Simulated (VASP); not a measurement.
# Mg7S8 (a cell with a defect) in VASP: single point with PBE

Aim: the single point of Mg7S8 (a cell with a defect) with PBE.

All numbers are computed with VASP 6.6.1; they aren't measurements. Logs are shortened: lines on timing, memory, paths and dates and some standing lists are left out, and cuts for length are marked.

**1. The cell of the first run**

The cell holds a defect, 15 atoms: a = 7.463 Å, b = 7.463 Å, c = 7.463 Å, α = 60.00°, β = 60.00°, γ = 60.00°.

**2. Single point, PBE, collinear spin**

File INCAR:

```
PREC = Accurate ; ENCUT = 520
EDIFF = 1E-6 ; ISMEAR = -1
SIGMA = 0.0547 ; LREAL = False
LASPH = True ; NELM = 200
ALGO = Normal ; ISIF = 2
LWAVE = False ; LCHARG = False
ISPIN = 2 ; MAGMOM = 0 0 0 0 0 0 0 0 0.1667 0.1667 0.1667 0.1667 0.1667 0.1667 0
LORBIT = 11 ; GGA = PE
NBANDS = 48 ; NELECT = 63.0
GGA_COMPAT = False
```

File KPOINTS:

```
Automatic mesh
0
Gamma
  3 3 3
```

File POSCAR:

```
Mg7S8
1.0
    0.0000000000      5.2768095200      5.2768095200
    5.2768095200      0.0000000000      5.2768095200
    5.2768095200      5.2768095200      0.0000000000
Mg S
7 8
Direct
    0.0000000000      0.0000000000      0.5000000000
    0.0000000000      0.5000000000      0.0000000000
    0.0000000000      0.5000000000      0.5000000000
    0.5000000000      0.0000000000      0.0000000000
    0.5000000000      0.0000000000      0.5000000000
    0.5000000000      0.5000000000      0.0000000000
    0.5000000000      0.5000000000      0.5000000000
    0.2500000000      0.2500000000      0.2500000000
    0.2518152820      0.2518152820      0.7481847180
    0.2518152820      0.7481847180      0.2518152820
    0.2518152820      0.7481847180      0.7481847180
    0.7481847180      0.2518152820      0.2518152820
    0.7481847180      0.2518152820      0.7481847180
    0.7481847180      0.7481847180      0.2518152820
    0.7500000000      0.7500000000      0.7500000000
```

Potentials or basis: VASP PAW PBE potentials, release 64 (Mg, S).

The run is started by

```
> cat potpaw_PBE.64/Mg/POTCAR potpaw_PBE.64/S/POTCAR > POTCAR
> mpirun -np 1 vasp_std > vasp.out
```

OUTCAR:

```text
PREC = Accurate
   ENCUT = 520
   EDIFF = 1E-6
   ISMEAR = -1
   LREAL = False
   LASPH = True
   NELM = 200
   ISIF = 2
   ISPIN = 2
   LORBIT = 11
   GGA = PE
   NELECT = 63.0

 ion  position               nearest neighbor table
   1  0.000  0.000  0.500-   8 2.64  15 2.64  11 2.64  12 2.64  13 2.64  10 2.64
   2  0.000  0.500  0.000-   8 2.64  15 2.64  11 2.64  12 2.64  14 2.64   9 2.64
   3  0.000  0.500  0.500-   8 2.64  15 2.64  10 2.64  13 2.64  14 2.64   9 2.64
   4  0.500  0.000  0.000-   8 2.64  15 2.64  10 2.64  13 2.64  14 2.64   9 2.64
   5  0.500  0.000  0.500-   8 2.64  15 2.64  11 2.64  12 2.64  14 2.64   9 2.64
   6  0.500  0.500  0.000-   8 2.64  15 2.64  11 2.64  12 2.64  13 2.64  10 2.64
   7  0.500  0.500  0.500-   9 2.62  10 2.62  11 2.62  12 2.62  13 2.62  14 2.62
   8  0.250  0.250  0.250-   1 2.64   2 2.64   3 2.64   4 2.64   5 2.64   6 2.64
   9  0.252  0.252  0.748-   7 2.62   3 2.64   4 2.64   5 2.64   2 2.64
  10  0.252  0.748  0.252-   7 2.62   3 2.64   4 2.64   6 2.64   1 2.64
  11  0.252  0.748  0.748-   7 2.62   2 2.64   5 2.64   6 2.64   1 2.64
  12  0.748  0.252  0.252-   7 2.62   2 2.64   5 2.64   6 2.64   1 2.64
  13  0.748  0.252  0.748-   7 2.62   3 2.64   4 2.64   6 2.64   1 2.64
  14  0.748  0.748  0.252-   7 2.62   3 2.64   4 2.64   5 2.64   2 2.64
  15  0.750  0.750  0.750-   1 2.64   2 2.64   3 2.64   4 2.64   5 2.64   6 2.64

  LATTYP: Found a face centered cubic cell.
 ALAT       =    10.5536190400

  Lattice vectors:

 A1 = (   0.0000000000,   5.2768095200,   5.2768095200)
 A2 = (   5.2768095200,   0.0000000000,   5.2768095200)
 A3 = (   5.2768095200,   5.2768095200,   0.0000000000)

Analysis of symmetry for initial positions (statically):
=====================================================================
 Subroutine PRICEL returns:
 Original cell was already a primitive cell.

 Routine SETGRP: Setting up the symmetry group for a
 face centered cubic supercell.

 Subroutine GETGRP returns: Found 48 space group operations
 (whereof 48 operations were pure point group operations)
 out of a pool of 48 trial point group operations.

The static configuration has the point symmetry O_h .

Analysis of symmetry for dynamics (positions and initial velocities):
=====================================================================
 Subroutine PRICEL returns:
 Original cell was already a primitive cell.

 Routine SETGRP: Setting up the symmetry group for a
 face centered cubic supercell.

 Subroutine GETGRP returns: Found 48 space group operations
 (whereof 48 operations were pure point group operations)
 out of a pool of 48 trial point group operations.

The dynamic configuration has the point symmetry O_h .

Analysis of structural, dynamic, and magnetic symmetry:
=====================================================================
 Subroutine PRICEL returns:
 Original cell was already a primitive cell.

 Routine SETGRP: Setting up the symmetry group for a
 face centered cubic supercell.

 Subroutine GETGRP returns: Found 48 space group operations
 (whereof 48 operations were pure point group operations)
 out of a pool of 48 trial point group operations.

The overall configuration has the point symmetry O_h .

 Subroutine INISYM returns: Found 48 space group operations
 (whereof 48 operations are pure point group operations),
 and found     1 'primitive' translations

----------------------------------------------------------------------------------------

                                     Primitive cell

  volume of cell :     293.8626

  direct lattice vectors                    reciprocal lattice vectors
     0.000000000  5.276809520  5.276809520    -0.094754226  0.094754226  0.094754226
     5.276809520  0.000000000  5.276809520     0.094754226 -0.094754226  0.094754226
     5.276809520  5.276809520  0.000000000     0.094754226  0.094754226 -0.094754226

  length of vectors
     7.462535589  7.462535589  7.462535589     0.164119133  0.164119133  0.164119133

  position of ions in fractional coordinates (direct lattice)
     0.000000000  0.000000000  0.500000000
     0.000000000  0.500000000  0.000000000
[... 88 lines left out ...]
   ISIF   =      2    stress and relaxation
   ISYM   =      2    0-nonsym 1-usesym 2-fastsym
   POTIM  = 0.5000    time-step for ionic-motion
   TEBEG  =    0.0;   TEEND  =   0.0 temperature during run
   PSTRESS=    0.0 pullay stress
   NELECT =      63.0000    total number of electrons
   NUPDOWN=      -1.0000    fix difference up-down
   EMIN   =  10.00;   EMAX   =-10.00  energy-range for DOS
   EFERMI =   0.00;   METHOD = LEGACY
   ISMEAR =    -1;   SIGMA  =   0.05  broadening in eV -4-tet -1-fermi 0-gaus
   EFERMI_NEDOS =   21; number of points for ismear=-14 and -15
   IALGO  =     38    algorithm
   IMIX   =      4    mixing-type and parameters
     AMIX     =   0.40;   BMIX     =  1.00
     AMIX_MAG =   1.60;   BMIX_MAG =  1.00
  volume/ion in A,a.u.               =      19.59       132.21
  Fermi-wavevector in a.u.,A,eV,Ry     =   0.979806  1.851566 13.061873  0.960021
  Thomas-Fermi vector in A             =   2.110688
   LORBIT       =     11    0 simple, 1 ext, 2 COOP (PROOUT), +10 PAW based schemes
   GGA     = PE    functional components
   LHFCALC =     F    Hartree Fock is set to
   AEXX    =    0.0000 exact exchange contribution
   IVDW    =     0    specifies the selected vdW correction
   LEPSILON=     F    determine dielectric tensor
   LRPA    =     F    only Hartree local field effects (RPA)
 spin polarized calculation
  energy-cutoff  :      520.00
  volume of cell :      293.86
 maximum number of plane-waves:      7920
   NGX = 27   NGY = 27   NGZ = 27

 number of electron      63.0000005 magnetization       0.3348453

 Free energy of the ion-electron system (eV)
  ---------------------------------------------------
  ext. energy  EPLUGINS =         0.00000000
  ---------------------------------------------------
  free energy    TOTEN  =       -58.33865877 eV

  energy without entropy =      -58.23950129  energy(sigma->0) =      -58.28908003

 E-fermi :   2.9383     XC(G=0):  -9.3118

 val. band max:        2.9372227744   @ k =   0.3333   0.3333   0.0000
 cond. band min:       2.9696925837   @ k =   0.0000   0.0000   0.0000
 fundamental gap:      0.0324698092
 Fermi energy:         2.9383447265

 spin component 1

 k-point     1 :       0.0000    0.0000    0.0000
  band No.  band energies     occupation
      1      -9.5724      1.00000
      2      -8.7481      1.00000
      3      -8.2239      1.00000
      4      -8.2239      1.00000
      5      -8.2239      1.00000
      6      -8.2080      1.00000
[... 173 lines left out ...]
     42       9.4911      0.00000
     43       9.5575      0.00000
 Fermi energy:         2.9383447265

 spin component 2

 k-point     1 :       0.0000    0.0000    0.0000
  band No.  band energies     occupation
      1      -9.5468      1.00000
      2      -8.7403      1.00000
      3      -8.1816      1.00000
      4      -8.1769      1.00000
      5      -8.1769      1.00000
      6      -8.1769      1.00000
[... 173 lines left out ...]
     42       9.5049      0.00000
     43       9.5644      0.00000
 [bands above 43 left out]

------------------------ aborting loop because EDIFF is reached ----------------------------------------

  FORCE on cell =-STRESS in cart. coord.  units (eV):
  Direction    XX          YY          ZZ          XY          YZ          ZX
  --------------------------------------------------------------------------------------
  -------------------------------------------------------------------------------------
  Total        2.8163584      2.8163584      2.8163584      0.0000000      0.0000000      0.0000000
  in kB       15.3551566     15.3551566     15.3551566      0.0000000      0.0000000      0.0000000
  external PRESSURE =      15.3551566 kB  Pullay stress =       0.0000000 kB

 VOLUME and BASIS-vectors are now :
 -----------------------------------------------------------------------------
  energy-cutoff  :      520.00
  volume of cell :      293.86
      direct lattice vectors                 reciprocal lattice vectors
     0.000000000  5.276809520  5.276809520    -0.094754226  0.094754226  0.094754226
     5.276809520  0.000000000  5.276809520     0.094754226 -0.094754226  0.094754226
     5.276809520  5.276809520  0.000000000     0.094754226  0.094754226 -0.094754226

 POSITION                                       TOTAL-FORCE (eV/Angst)
 -----------------------------------------------------------------------------------
      2.63840      2.63840      0.00000        -0.000000     -0.000000      0.000000
      2.63840      0.00000      2.63840        -0.000000     -0.000000      0.000000
      5.27681      2.63840      2.63840        -0.000000     -0.000000      0.000000
      0.00000      2.63840      2.63840        -0.000000     -0.000000      0.000000
      2.63840      5.27681      2.63840        -0.000000     -0.000000      0.000000
      2.63840      2.63840      5.27681        -0.000000     -0.000000      0.000000
      5.27681      5.27681      5.27681        -0.000000     -0.000000      0.000000
      2.63840      2.63840      2.63840        -0.000000     -0.000000      0.000000
      5.27681      5.27681      2.65756        -0.000000     -0.000000      0.206553
      5.27681      2.65756      5.27681        -0.000000      0.206553      0.000000
      7.89606      5.27681      5.27681        -0.206553     -0.000000      0.000000
      2.65756      5.27681      5.27681         0.206553     -0.000000      0.000000
      5.27681      7.89606      5.27681        -0.000000     -0.206553      0.000000
      5.27681      5.27681      7.89606        -0.000000     -0.000000     -0.206553
      7.91521      7.91521      7.91521         0.000000     -0.000000      0.000000
 -----------------------------------------------------------------------------------
    total drift:                               -0.000000     -0.000000      0.000000

  FREE ENERGIE OF THE ION-ELECTRON SYSTEM (eV)
  ---------------------------------------------------
  free  energy   TOTEN  =       -58.3386587709 eV

  energy  without entropy=      -58.2395012936  energy(sigma->0) =      -58.28908003

 total charge

# of ion       s       p       d       tot
------------------------------------------
    1        0.137   0.121   0.037   0.295
    2        0.137   0.121   0.037   0.295
    3        0.137   0.121   0.037   0.295
    4        0.137   0.121   0.037   0.295
    5        0.137   0.121   0.037   0.295
    6        0.137   0.121   0.037   0.295
    7        0.148   0.138   0.039   0.325
    8        1.319   2.493   0.000   3.812
    9        1.325   2.449   0.000   3.774
   10        1.325   2.449   0.000   3.774
   11        1.325   2.449   0.000   3.774
   12        1.325   2.449   0.000   3.774
   13        1.325   2.449   0.000   3.774
   14        1.325   2.449   0.000   3.774
   15        1.319   2.493   0.000   3.812
--------------------------------------------------
tot         11.559  20.549   0.258  32.366

 magnetization (x)

# of ion       s       p       d       tot
------------------------------------------
    1       -0.000  -0.000   0.000  -0.000
    2       -0.000  -0.000   0.000  -0.000
    3       -0.000  -0.000   0.000  -0.000
    4       -0.000  -0.000   0.000  -0.000
    5       -0.000  -0.000   0.000  -0.000
    6       -0.000  -0.000   0.000  -0.000
    7       -0.001   0.000   0.001   0.001
    8        0.000   0.006   0.000   0.006
    9        0.001   0.033   0.000   0.034
   10        0.001   0.033   0.000   0.034
   11        0.001   0.033   0.000   0.034
   12        0.001   0.033   0.000   0.034
   13        0.001   0.033   0.000   0.034
   14        0.001   0.033   0.000   0.034
   15        0.000   0.006   0.000   0.006
--------------------------------------------------
tot          0.004   0.208   0.002   0.214
```

Run time: 5.6 min. Hardware: 1 thread of Intel Xeon 8481C, shared host; peak memory 0.58 GiB.

What came out:

```yaml
Free_energy: -58.3387 eV
Largest_force: 0.207 eV/Å
Net_moment: 0.33 μB per cell
Site_moments: Mg -0.00, +0.00 (each value once); S +0.01, +0.03 (each value once) μB
Valence_electrons_inside_the_program's_atomic_spheres: Mg 0.29, 0.33 (each value once); S 3.81, 3.77 (each value once)
```

Forces on the atoms (eV/Å):
```
Mg   0.000  0.000  0.000
Mg   0.000  0.000  0.000
Mg   0.000  0.000  0.000
Mg   0.000  0.000  0.000
Mg   0.000  0.000  0.000
Mg   0.000  0.000  0.000
Mg   0.000  0.000  0.000
S    0.000  0.000  0.000
S    0.000  0.000  0.207
S    0.000  0.207  0.000
S   -0.207  0.000  0.000
S    0.207  0.000  0.000
S    0.000 -0.207  0.000
S    0.000  0.000 -0.207
S    0.000  0.000  0.000
```

Caveat: the cell carries a net charge on a neutralising background, which shifts energy and pressure; the cell is charged against a uniform background, so pressure and absolute levels hang on convention.
